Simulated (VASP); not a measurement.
Here is a VASP 6.6.1 calculation.

Contents of INCAR:

```
PREC = Accurate
ENCUT = 520
EDIFF = 1E-6
ISMEAR = -1
SIGMA = 0.01
LREAL = Auto
LASPH = True
NELM = 200
ALGO = Normal
ISIF = 2
LWAVE = False
LCHARG = False
ISPIN = 2
MAGMOM = 0.01 0 0 0 0 0 0.01 0 0 0 0 0 0 0 0 0 0.09 0.08 0.02 0.01 0.05 0.04 0.01 0.1 0 0.01 0 0.01 0.02 0 0 0.03 0 0 0
LORBIT = 11
NUPDOWN = 1.0
GGA = PE
NBANDS = 103
NELECT = 153.0
GGA_COMPAT = False
```

Contents of KPOINTS:

```
regular mesh
0
Gamma
  1 1 1
```

Contents of POSCAR:

```
SnB16N18
1.0
    7.4650312844      0.0000000000      0.0000000000
   -3.7325156422      6.4649067324      0.0000000000
    0.0000000000      0.0000000000      6.4954828762
B Sn N
16 1 18
Direct
    0.1190575261      0.2074687836      0.1613449357
    0.1247912565      0.5368749436      0.2589262143
    0.1988677699      0.4690365141      0.8632707820
    0.1244734773      0.8702794675      0.2258544593
    0.1959126550      0.7902730489      0.7362904183
    0.4604157176      0.2086699150      0.2126775094
    0.5628791547      0.1416249050      0.7383280156
    0.4553495238      0.5481178465      0.1583940933
    0.4595102561      0.8723691772      0.2579183460
    0.5238964879      0.7943248547      0.8249651239
    0.7908016818      0.2044371008      0.2552141360
    0.8748626303      0.1083183558      0.8265222640
    0.7883893090      0.5370645604      0.2236547076
    0.8796942453      0.4422786527      0.7404035262
    0.7898154011      0.8711919767      0.2397219342
    0.8367775650      0.7496039987      0.7447698361
    0.2248633017      0.1981972557      0.6043433047
    0.0875070015      0.2413244142      0.9094448273
    0.2358235154      0.0926988267      0.2040364175
    0.0979079256      0.5664908940      0.7622374758
    0.2353070101      0.4251169228      0.2466706893
    0.0599995454      0.8678412583      0.6994581535
    0.2351727213      0.7608519341      0.2547537851
    0.5316761050      0.3191310054      0.7273698544
    0.5679168244      0.0963440186      0.2537575199
    0.4098034595      0.5922099374      0.9179037381
    0.5695856709      0.4285716514      0.1919214997
    0.4232416636      0.9144815461      0.7564904937
    0.5700512788      0.7625525568      0.2534419872
    0.7804065566      0.2208251272      0.7566523416
    0.9011768342      0.0933404744      0.2463262315
    0.7334262941      0.5125060911      0.7194068287
    0.9009537952      0.4276860667      0.2528674413
    0.7499293625      0.8805849131      0.8068531787
    0.9022043207      0.7606519013      0.2200154318
```

Potentials or basis: VASP PAW PBE potentials, release 64 (B, Sn_d, N).

The run is started by

```sh
$ cat potpaw_PBE.64/B/POTCAR potpaw_PBE.64/Sn_d/POTCAR potpaw_PBE.64/N/POTCAR > POTCAR
$ mpirun -np 1 vasp_gam > vasp.out
```

**Question.** Estimate the largest force.

**Answer.** 0.690 eV/Å.

Forces in eV/Å, atoms in the order of the input:
```
B   -0.239  0.215 -0.050
B    0.258 -0.205  0.091
B    0.166 -0.049  0.227
B   -0.238  0.209 -0.003
B    0.582 -0.017 -0.060
B   -0.330  0.150 -0.009
B    0.248 -0.245  0.006
B   -0.244 -0.220  0.197
B   -0.046  0.030  0.199
B    0.363 -0.218  0.029
B    0.069  0.119  0.044
B    0.401 -0.055 -0.107
B   -0.081  0.063 -0.012
B    0.436 -0.440 -0.159
B   -0.028  0.278 -0.012
B   -0.371  0.410  0.122
Sn  -0.320  0.287  0.214
N   -0.013 -0.367  0.026
N    0.075 -0.074 -0.131
N   -0.021  0.184 -0.265
N   -0.046  0.111 -0.290
N    0.069 -0.184  0.179
N    0.225 -0.097  0.145
N   -0.539 -0.275  0.247
N    0.208 -0.172  0.365
N   -0.147  0.193  0.207
N    0.052 -0.039 -0.253
N   -0.351 -0.129  0.034
N   -0.132  0.060 -0.059
N   -0.114  0.376 -0.211
N   -0.021 -0.076 -0.221
N    0.062  0.520 -0.449
N   -0.083 -0.100  0.197
N    0.136 -0.147 -0.288
N    0.015 -0.097  0.049
```

Caveat: the k points lie up to 0.97 Å⁻¹ apart, too coarse for converged energies, forces and pressures; the cell carries a net charge on a neutralising background, which shifts energy and pressure; the total moment is fixed, so each spin has its own Fermi level and the state may be an excited one.

Timing: the PBE single point behind this (35 atoms in its input) took 2.7 min of wall time on one MPI rank of Intel Xeon 8481C. The host was shared, so the time is rough.
